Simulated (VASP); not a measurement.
Write the native input for VASP 6.6.1 that does the following.

* Task: single point
* Functional: HSE06
* Potentials or basis: VASP PAW PBE potentials, release 64 (In_d, O)
* Cutoff: 520 eV
* k mesh: 4 × 4 × 4
* Occupations: gaussian, width 0.01 eV
* Spin: no spin polarisation
* Dipole correction: no
* Grid for exact exchange (PRECFOCK): Fast
* Further INCAR settings: ALGO = Normal; EDIFF = 1e-07; NBANDS = 55
* Share of exact exchange: 0.25
* Screening parameter: 0.2079 1/Å

Crystal: In2O3.

```xyz
10
Lattice="2.6712 1.5422 4.7087 -2.6712 1.5422 4.7087 0.0000 -3.0844 4.7087" Properties=species:S:1:pos:R:3 pbc="T T T"
In    0.0000    0.0000   12.1242
In    0.0000    0.0000    5.0611
In    0.0000    0.0000    2.0019
In    0.0000    0.0000    9.0650
O     1.0946   -1.5422    5.8859
O    -1.8829   -0.1768    5.8859
O    -1.0946    1.5422    8.2402
O    -0.7883   -1.7190    8.2402
O     1.8829    0.1768    8.2402
O     0.7883    1.7190    5.8859
```

This cell differs from its parent crystal: strain -3.0%.

The input as run:

POSCAR

```
In2O3
1.0
    2.6712064083      1.5422217388      4.7087099649
   -2.6712064083      1.5422217388      4.7087099649
    0.0000000000     -3.0844434778      4.7087099648
In O
4 6
Direct
    0.8582826506      0.8582826506      0.8582826506
    0.3582826506      0.3582826506      0.3582826506
    0.1417173494      0.1417173494      0.1417173494
    0.6417173494      0.6417173494      0.6417173494
    0.4548844019      0.0451155981      0.7500000000
    0.0451155981      0.7500000000      0.4548844019
    0.5451155981      0.9548844019      0.2500000000
    0.2500000000      0.5451155981      0.9548844019
    0.9548844019      0.2500000000      0.5451155981
    0.7500000000      0.4548844019      0.0451155981
```

INCAR.step1

```
ALGO = Normal ; EDIFF = 1E-5
ENCUT = 520 ; GGA = PE
ISIF = 2 ; ISMEAR = 0
KPAR = 8 ; LASPH = True
LREAL = False ; LWAVE = True
NBANDS = 55 ; NELM = 60
PREC = Accurate ; SIGMA = 0.01
```

INCAR.step2

```
ALGO = Normal ; EDIFF = 1E-7
ENCUT = 520 ; GGA = PE
HFSCREEN = 0.2079 ; ISIF = 2
ISMEAR = 0 ; ISTART = 1
KPAR = 8 ; LASPH = True
LCHARG = True ; LHFCALC = True
LREAL = False ; LVHAR = True
LWAVE = False ; NBANDS = 55
NELM = 60 ; PREC = Accurate
PRECFOCK = Fast ; SIGMA = 0.01
```

KPOINTS

```
k-points
0
Gamma
  4 4 4
```

Potentials or basis: VASP PAW PBE potentials, release 64 (In_d, O).

The run is started by

```bash
$ cat potpaw_PBE.64/In_d/POTCAR potpaw_PBE.64/O/POTCAR > POTCAR
$ cp INCAR.step1 INCAR
$ mpirun -np 8 vasp_std > vasp.out
$ cp INCAR.step2 INCAR
$ mpirun -np 8 vasp_std > vasp.out
```

It gave:

```
Pressure               : 19.9 GPa
Largest force          : 0.034 eV/Å
Band gap on the k mesh : 3.33 eV
```

Caveat: the cell differs from its parent crystal (strain -3.0%); the cell stands under pressure; the PAW data sets were made with another functional, which shifts forces and pressure a little; spin-orbit coupling is left out, which moves the levels of the heavy elements.

It took 27 min on 8 MPI ranks on Intel(R) Xeon(R) 6975P-C (Granite Rapids), with other jobs on the host, peak memory 0.45 GiB a rank.
